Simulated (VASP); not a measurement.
# Ni (Fm-3m) in VASP: single point with PBE

Aim: the single point of Ni with PBE.

Program: VASP 6.6.1. These are calculated values, not measurements. Logs are shortened: lines on timing, memory, paths and dates and some standing lists are left out, and cuts for length are marked.

**1. The cell of the first run**

Symmetry: Fm-3m, No. 225, cubic system. The conventional cell has a = 3.524 Å, b = 3.524 Å, c = 3.524 Å, α = 90.00°, β = 90.00°, γ = 90.00°. Within 3.3 Å of Ni (site symmetry m-3m) lie 12 Ni at 2.49 Å.

**2. Single point, PBE, non-collinear spin, typed start, spin-orbit coupling**

INCAR reads:

```
  PREC = Accurate
  ENCUT = 600
  EDIFF = 1E-6
  ISMEAR = -1
  SIGMA = 0.1
  LREAL = F
  LASPH = T
  NELM = 200
  ALGO = Normal
  ISIF = 2
  LWAVE = F
  LCHARG = F
  MAGMOM = 0 0 0.7
  LORBIT = 11
  LSORBIT = T
  GGA_COMPAT = F
  LORBMOM = T
  LMAXMIX = 4
  GGA = PE
  NBANDS = 21
```

KPOINTS reads:

```
Automatic mesh
0
Gamma
  6 6 6
```

POSCAR reads:

```
Ni
1.0
    0.0000000000      1.7620000000      1.7620000000
    1.7620000000      0.0000000000      1.7620000000
    1.7620000000      1.7620000000      0.0000000000
Ni
1
Direct
    0.0000000000      0.0000000000      0.0000000000
```

Potentials or basis: VASP PAW PBE potentials, release 64 (Ni).

On the command line:

```console
cat potpaw_PBE.64/Ni/POTCAR > POTCAR
mpirun -np 1 vasp_ncl > vasp.out
```

OUTCAR:

```text
PREC = Accurate
   ENCUT = 600
   EDIFF = 1E-6
   ISMEAR = -1
   LREAL = F
   LASPH = T
   NELM = 200
   ISIF = 2
   LORBIT = 11
   LSORBIT = T
   GGA = PE

 ion  position               nearest neighbor table
   1  0.000  0.000  0.000-

  LATTYP: Found a face centered cubic cell.
 ALAT       =     3.5240000000

  Lattice vectors:

 A1 = (   0.0000000000,   1.7620000000,   1.7620000000)
 A2 = (   1.7620000000,   0.0000000000,   1.7620000000)
 A3 = (   1.7620000000,   1.7620000000,   0.0000000000)

Analysis of symmetry for initial positions (statically):
=====================================================================
 Subroutine PRICEL returns:
 Original cell was already a primitive cell.

 Routine SETGRP: Setting up the symmetry group for a
 face centered cubic supercell.

 Subroutine GETGRP returns: Found 48 space group operations
 (whereof 48 operations were pure point group operations)
 out of a pool of 48 trial point group operations.

The static configuration has the point symmetry O_h .

Analysis of symmetry for dynamics (positions and initial velocities):
=====================================================================
 Subroutine PRICEL returns:
 Original cell was already a primitive cell.

 Routine SETGRP: Setting up the symmetry group for a
 face centered cubic supercell.

 Subroutine GETGRP returns: Found 48 space group operations
 (whereof 48 operations were pure point group operations)
 out of a pool of 48 trial point group operations.

The dynamic configuration has the point symmetry O_h .

Analysis of structural, dynamic, and magnetic symmetry:
=====================================================================
 Subroutine PRICEL returns:
 Original cell was already a primitive cell.

 Routine SETGRP: Setting up the symmetry group for a
 face centered cubic supercell.

 Subroutine GETGRP returns: Found  8 space group operations
 (whereof  8 operations were pure point group operations)
 out of a pool of 48 trial point group operations.

The overall configuration has the point symmetry C_4h.

 Subroutine INISYM returns: Found  8 space group operations
 (whereof  8 operations are pure point group operations),
 and found     1 'primitive' translations

----------------------------------------------------------------------------------------

                                     Primitive cell

  volume of cell :      10.9408

  direct lattice vectors                    reciprocal lattice vectors
     0.000000000  1.762000000  1.762000000    -0.283768445  0.283768445  0.283768445
     1.762000000  0.000000000  1.762000000     0.283768445 -0.283768445  0.283768445
     1.762000000  1.762000000  0.000000000     0.283768445  0.283768445 -0.283768445

  length of vectors
     2.491844297  2.491844297  2.491844297     0.491501364  0.491501364  0.491501364

  position of ions in fractional coordinates (direct lattice)
     0.000000000  0.000000000  0.000000000

  ion indices of the primitive-cell ions
   primitive index   ion index
                 1           1

----------------------------------------------------------------------------------------

 KPOINTS: Automatic mesh

Automatic generation of k-mesh.
 Grid dimensions read from file:
 generate k-points for:    6    6    6

 Generating k-lattice:

  Cartesian coordinates                     Fractional coordinates (reciprocal lattice)
    -0.047294741  0.047294741  0.047294741     0.166666667  0.000000000  0.000000000
     0.047294741 -0.047294741  0.047294741     0.000000000  0.166666667  0.000000000
     0.047294741  0.047294741 -0.047294741     0.000000000  0.000000000  0.166666667

  Length of vectors
     0.081916894  0.081916894  0.081916894

  Shift w.r.t. Gamma in fractional coordinates (k-lattice)
     0.000000000  0.000000000  0.000000000

 Subroutine IBZKPT returns following result:
 ===========================================

 Found     36 irreducible k-points:

 Following reciprocal coordinates:
            Coordinates               Weight
  0.000000  0.000000  0.000000      1.000000
  0.166667  0.000000  0.000000      8.000000
  0.333333  0.000000  0.000000      8.000000
  0.500000  0.000000  0.000000      4.000000
  0.166667  0.166667  0.000000      2.000000
  0.000000  0.166667  0.166667      4.000000
[... 42 lines left out ...]
   NFREE  =      0    steps in history (QN), initial steepest desc. (CG)
   ISIF   =      2    stress and relaxation
   ISYM   =      2    0-nonsym 1-usesym 2-fastsym
   POTIM  = 0.5000    time-step for ionic-motion
   TEBEG  =    0.0;   TEEND  =   0.0 temperature during run
   PSTRESS=    0.0 pullay stress
   NELECT =      10.0000    total number of electrons
   NUPDOWN=      -1.0000    fix difference up-down
   EMIN   =  10.00;   EMAX   =-10.00  energy-range for DOS
   EFERMI =   0.00;   METHOD = LEGACY
   ISMEAR =    -1;   SIGMA  =   0.10  broadening in eV -4-tet -1-fermi 0-gaus
   EFERMI_NEDOS =   21; number of points for ismear=-14 and -15
   IALGO  =     38    algorithm
   IMIX   =      4    mixing-type and parameters
     AMIX     =   0.40;   BMIX     =  1.00
     AMIX_MAG =   1.60;   BMIX_MAG =  1.00
  volume/ion in A,a.u.               =      10.94        73.83
  Fermi-wavevector in a.u.,A,eV,Ry     =   1.588762  3.002325 34.343359  2.524166
  Thomas-Fermi vector in A             =   2.687716
   LORBIT       =     11    0 simple, 1 ext, 2 COOP (PROOUT), +10 PAW based schemes
   GGA     = PE    functional components
   LHFCALC =     F    Hartree Fock is set to
   AEXX    =    0.0000 exact exchange contribution
   IVDW    =     0    specifies the selected vdW correction
   LEPSILON=     F    determine dielectric tensor
   LRPA    =     F    only Hartree local field effects (RPA)
  energy-cutoff  :      600.00
  volume of cell :       10.94
 maximum number of plane-waves:       750
   NGX =  9   NGY =  9   NGZ =  9

 number of electron      10.0000010 magnetization      -0.0000000     -0.0000000      0.6215179

 number of electron      10.0000010 magnetization      -0.0000000      0.0000000      0.6215126

 number of electron      10.0000010 magnetization       0.0000000      0.0000000      0.6215110

 Free energy of the ion-electron system (eV)
  ---------------------------------------------------
  ext. energy  EPLUGINS =         0.00000000
  ---------------------------------------------------
  free energy    TOTEN  =        -5.52831083 eV

  energy without entropy =       -5.47540840  energy(sigma->0) =       -5.50185962

 E-fermi :   9.1938     XC(G=0): -13.2261

 val. band max:        9.1866328836   @ k =   0.0000  -0.3333   0.3333
 cond. band min:       9.2531407141   @ k =   0.0000  -0.1667   0.1667
 fundamental gap:      0.0665078305
 Fermi energy:         9.1938336465

 k-point     1 :       0.0000    0.0000    0.0000
  band No.  band energies     occupation
      1       0.2783      1.00000
      2       0.3369      1.00000
      3       6.8101      1.00000
      4       6.8478      1.00000
      5       6.8984      1.00000
      6       7.5211      1.00000
[... 565 lines left out ...]
     20      31.2522      0.00000
     21      45.6048      0.00000

 [... further k-points ...]

------------------------ aborting loop because EDIFF is reached ----------------------------------------

  FORCE on cell =-STRESS in cart. coord.  units (eV):
  Direction    XX          YY          ZZ          XY          YZ          ZX
  --------------------------------------------------------------------------------------
  -------------------------------------------------------------------------------------
  Total       -0.0881634     -0.0881634     -0.0885011      0.0000002      0.0000000     -0.0000000
  in kB      -12.9107425    -12.9107425    -12.9601938      0.0000357      0.0000000     -0.0000000
  external PRESSURE =     -12.9272263 kB  Pullay stress =       0.0000000 kB

 VOLUME and BASIS-vectors are now :
 -----------------------------------------------------------------------------
  energy-cutoff  :      600.00
  volume of cell :       10.94
      direct lattice vectors                 reciprocal lattice vectors
     0.000000000  1.762000000  1.762000000    -0.283768445  0.283768445  0.283768445
     1.762000000  0.000000000  1.762000000     0.283768445 -0.283768445  0.283768445
     1.762000000  1.762000000  0.000000000     0.283768445  0.283768445 -0.283768445

 POSITION                                       TOTAL-FORCE (eV/Angst)
 -----------------------------------------------------------------------------------
      0.00000      0.00000      0.00000         0.000000      0.000000      0.000000
 -----------------------------------------------------------------------------------
    total drift:                                0.000000      0.000000      0.000000

  FREE ENERGIE OF THE ION-ELECTRON SYSTEM (eV)
  ---------------------------------------------------
  free  energy   TOTEN  =        -5.5283108331 eV

  energy  without entropy=       -5.4754083999  energy(sigma->0) =       -5.50185962

 orbital moment (x)

 # of ion     p       d       tot
 ----------------------------------------
  1         0.000   0.000   0.000
 ----------------------------------------
            0.000   0.000   0.000

 orbital moment (y)

 # of ion     p       d       tot
 ----------------------------------------
  1        -0.000   0.000   0.000
 ----------------------------------------
           -0.000   0.000   0.000

 orbital moment (z)

 # of ion     p       d       tot
 ----------------------------------------
  1         0.000   0.054   0.055
 ----------------------------------------
            0.000   0.054   0.055

 Spin-Orbit-Coupling matrix elements

 Ion:    1  E_soc:     -0.0184268
 l=   1
     0.0000000    -0.0003989    -0.0004007
    -0.0003989     0.0000000    -0.0003989
    -0.0004007    -0.0003989     0.0000000
 l=   2
     0.0000000    -0.0004434     0.0000000    -0.0004434    -0.0024345
    -0.0004434     0.0000000    -0.0015884    -0.0004567    -0.0005300
     0.0000000    -0.0015884     0.0000000    -0.0015884     0.0000000
    -0.0004434    -0.0004567    -0.0015884     0.0000000    -0.0005300
    -0.0024345    -0.0005300     0.0000000    -0.0005300     0.0000000
 l=   3
     0.0000000     0.0000000     0.0000000     0.0000000     0.0000000     0.0000000     0.0000000
     0.0000000     0.0000000     0.0000000     0.0000000     0.0000000     0.0000000     0.0000000
     0.0000000     0.0000000     0.0000000     0.0000000     0.0000000     0.0000000     0.0000000
     0.0000000     0.0000000     0.0000000     0.0000000     0.0000000     0.0000000     0.0000000
     0.0000000     0.0000000     0.0000000     0.0000000     0.0000000     0.0000000     0.0000000
     0.0000000     0.0000000     0.0000000     0.0000000     0.0000000     0.0000000     0.0000000
     0.0000000     0.0000000     0.0000000     0.0000000     0.0000000     0.0000000     0.0000000

 total charge

# of ion       s       p       d       tot
------------------------------------------
    1        0.495   0.498   8.304   9.297

 magnetization (x)

# of ion       s       p       d       tot
------------------------------------------
    1        0.000   0.000   0.000   0.000

 magnetization (y)

# of ion       s       p       d       tot
------------------------------------------
    1        0.000   0.000   0.000   0.000

 magnetization (z)

# of ion       s       p       d       tot
------------------------------------------
    1       -0.010  -0.030   0.676   0.637
```

Wall time 44 s (1 thread of Intel Xeon 8481C, shared host); peak memory 0.17 GiB.

Results:

```
Free energy                                           : -5.5283 eV
Pressure                                              : -1.3 GPa
Net moment                                            : 0.62 μB per cell
Valence electrons inside the program's atomic spheres : Ni 9.30
```

Moments on the atoms (μB; x, y, z):
```
Ni  0.00 0.00 0.64
```

Caveat: the k points lie up to 0.51 Å⁻¹ apart.
